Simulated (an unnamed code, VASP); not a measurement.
# One calculation of Ru, two programs

```xyz
2
Lattice="2.7059 0.0000 0.0000 -1.3530 2.3434 0.0000 0.0000 0.0000 4.2579" Properties=species:S:1:pos:R:3 pbc="T T T"
Ru    0.0000    1.5623    1.0645
Ru    1.3530    0.7811    3.1934
```

Alike in both runs: task single point; functional r2SCAN; k mesh 13 × 13 × 8; occupations fermi-dirac, width 0.01 eV; no spin polarisation.

|  | VASP | unnamed code |
| --- | --- | --- |
| version | VASP 6.6.1 | unnamed code |
| potentials or method | VASP PAW PBE potentials, release 64 (Ru_sv) | plane waves (500 eV) with PAW, scalar-relativistic |
| plane-wave cutoff (eV) | 620 | 500 |
| valence electrons in the cell | 32 | 32 |

The unnamed code gave:

```
pressure (GPa)                                                : -0.2
traceless stress, the component that is largest in VASP (GPa) : -0.31
```

Q: Estimate VASP's values.

A: Pressure (GPa): -0.1; traceless stress, the component that is largest in VASP (GPa): -0.30.

VASP's potentials were made for PBE, not for r2SCAN.

Time and hardware:

- unnamed code: 1.4 s of wall time on 2 threads of an Intel Xeon 6975P-C (Granite Rapids), started by `dft run input.yaml --threads 2 --pin off --max-ram 5120MiB --backend cpu --events-out ev --progress --plain --runs-dir out`.

Each run was timed once on a host shared with other jobs, which can slow it. A run may also have computed things that aren't shown. The unnamed code was a development build. These times show the scale of the cost.
